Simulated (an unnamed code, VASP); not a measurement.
H2CO2: VASP beside the unnamed code

```
CELL_PARAMETERS angstrom
12.68974 0.00000 0.00000
0.00000 13.18974 0.00000
0.00000 0.00000 13.68974
ATOMIC_POSITIONS crystal
O 0.53554 0.49889 0.43563
O 0.49868 0.40941 0.57071
C 0.49542 0.48832 0.52718
H 0.52478 0.56848 0.41387
H 0.46006 0.55927 0.55655
```

Alike in both runs: task single point; functional LDA; k mesh 1 × 1 × 1; occupations gaussian, width 0.005 eV; no spin polarisation.

|  | VASP | unnamed code |
| --- | --- | --- |
| version | VASP 6.6.1 | unnamed code |
| potentials or method | VASP PAW LDA potentials, release 64 (O, C, H) | scalar-relativistic, plane waves, PAW |
| plane-wave cutoff (eV) | 520 | 420 |
| valence electrons in the cell | 18 | 18 |

The unnamed code gave:

| Quantity | Value |
| --- | --- |
| rms of the force components (eV/Å) | 0.406 |

Problem. What did VASP give for the same quantities?

Solution. rms of the force components (eV/Å): 0.265.

LDA's correlation is that of Perdew and Zunger in VASP and of Perdew and Wang (1992) in the unnamed code. One of these differences is far larger than is usual between the two programs; its cause wasn't traced.

Noted on VASP's run: the standard files for N, O and F lose accuracy on very short bonds.

Cost of the runs:

- unnamed code: 1.9 s of wall time on 1 NVIDIA H100 GPU, with 2 threads of an AMD EPYC 7R13 (Zen 3).

Each run was timed once on a host shared with other jobs, which can slow it. A run may also have computed things that aren't shown. The unnamed code was a development build.
